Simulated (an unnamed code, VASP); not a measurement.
One calculation of Y3AlN4, two programs

```
CELL_PARAMETERS angstrom
3.42235 0.00000 -0.00001
0.00000 6.68378 0.00000
-0.12393 0.00000 4.95168
ATOMIC_POSITIONS crystal
Y 0.49676 0.74456 0.48647
Y 0.96416 0.00000 0.99011
Y 0.49676 0.25544 0.48647
Al 0.17345 0.50000 0.93729
N 0.97856 0.00000 0.50356
N 0.44093 0.25615 0.01326
N 0.00850 0.50000 0.56957
N 0.44093 0.74385 0.01326
```

Change from the starting cell: the structure that the rattled cell fell into.

Alike in both runs: functional PBE; k mesh 8 × 4 × 6; occupations gaussian, width 0.02 eV; no spin polarisation.

The unnamed code relaxed the structure, and its values are those at the end. VASP's run is a single point on that final structure, the one shown.

|  | VASP | unnamed code |
| --- | --- | --- |
| version | VASP 6.6.1 | unnamed code |
| potentials or method | VASP PAW PBE potentials, release 64 (Y_sv, Al, N) | scalar-relativistic, plane waves, PAW |
| plane-wave cutoff (eV) | 520 | 420 |
| valence electrons in the cell | 56 | 56 |

|  | VASP | unnamed code | unnamed code less VASP |
| --- | --- | --- | --- |
| gap on the k mesh at the Fermi level (eV) | 0.96 | 0.97 | +0.005 |
| least direct gap on the mesh (eV) | 0.96 | 0.97 | +0.005 |
| pressure (GPa) | -0.1 | 0.0 | +0.16 |
| rms of the force components (eV/Å) | 0.003 | 0.002 | -0.0011 |

How long it took:

- unnamed code: 193 s of wall time on 1 thread of an Intel Xeon Platinum 8259CL (Skylake/Cascade Lake), started by `dft run input.yaml --threads 1 --pin off --max-ram 2560MiB --backend cpu --events-out ev --progress --plain --runs-dir out`.

Each time is that of a single run on a shared host, so it is rough. The unnamed code's time covers its whole relaxation, of 7 steps. The unnamed code was a development build. These times show the scale of the cost.
